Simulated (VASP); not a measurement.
Input of a VASP 6.6.1 run:

The input POSCAR:

```
C
1.0
    2.4470936931      0.0000000000      0.0000000000
   -1.2235468465      2.1192453036      0.0000000000
    0.0000000000      0.0000000000      8.6943408560
C
8
Direct
    0.0000000000      0.0000000000      0.0929334757
    0.0000000000      0.0000000000      0.5929334757
    0.0000000000      0.0000000000      0.4070665243
    0.0000000000      0.0000000000      0.9070665243
    0.3333333333      0.6666666667      0.1554962089
    0.6666666667      0.3333333333      0.6554962089
    0.3333333333      0.6666666667      0.3445037911
    0.6666666667      0.3333333333      0.8445037911
```

INCAR.step1

```
SYSTEM = C
PREC = Accurate
ENCUT = 1430
ISMEAR = 0
SIGMA = 0.05
LREAL = .FALSE.
LASPH = .TRUE.
NELM = 120
NBANDS = 26
GGA = PE
ALGO = Normal
EDIFF = 1E-5
LWAVE = .TRUE.
LCHARG = .FALSE.
GGA_COMPAT = .FALSE.
```

Contents of INCAR.step2:

```
SYSTEM = C
PREC = Accurate
ENCUT = 1430
EDIFF = 1E-6
ISMEAR = 0
SIGMA = 0.05
LREAL = .FALSE.
LASPH = .TRUE.
NELM = 120
ALGO = Normal
ISIF = 2
LWAVE = .FALSE.
LCHARG = .FALSE.
METAGGA = R2SCAN
LMIXTAU = .TRUE.
NBANDS = 26
ISTART = 1
GGA_COMPAT = .FALSE.
```

Contents of KPOINTS:

```
Automatic mesh
0
G
  12 12 4
  0 0 0
```

Potentials or basis: VASP PAW PBE potentials, release 64 (C_h).

Launch:

```sh
$ cat potpaw_PBE.64/C_h/POTCAR > POTCAR
$ cp INCAR.step1 INCAR
$ mpirun -np 1 vasp_std > vasp.out
$ cp INCAR.step2 INCAR
$ mpirun -np 1 vasp_std > vasp.out
```

**Question.** What does it give for the pressure?

**Answer.** 3.3 GPa.

**Question.** What does it give for the largest force?

**Answer.** 0.244 eV/Å.

Stress tensor (GPa, compression positive):
```
 33.03   0.00   0.00
  0.00  33.03   0.00
  0.00   0.00 -56.17
```

Caveat: the cell differs from its parent crystal (strain -0.025 along x and y, +0.050 along z); the stress differs along the axes, from -56 to 33 GPa; the PAW data sets were made with another functional, which shifts forces and pressure a little.

The r2SCAN single point behind this (8 atoms in its input) took 11 min (wall time) on one MPI rank of Intel Xeon Platinum 8488C (Sapphire Rapids). The host was shared, so the time is rough.
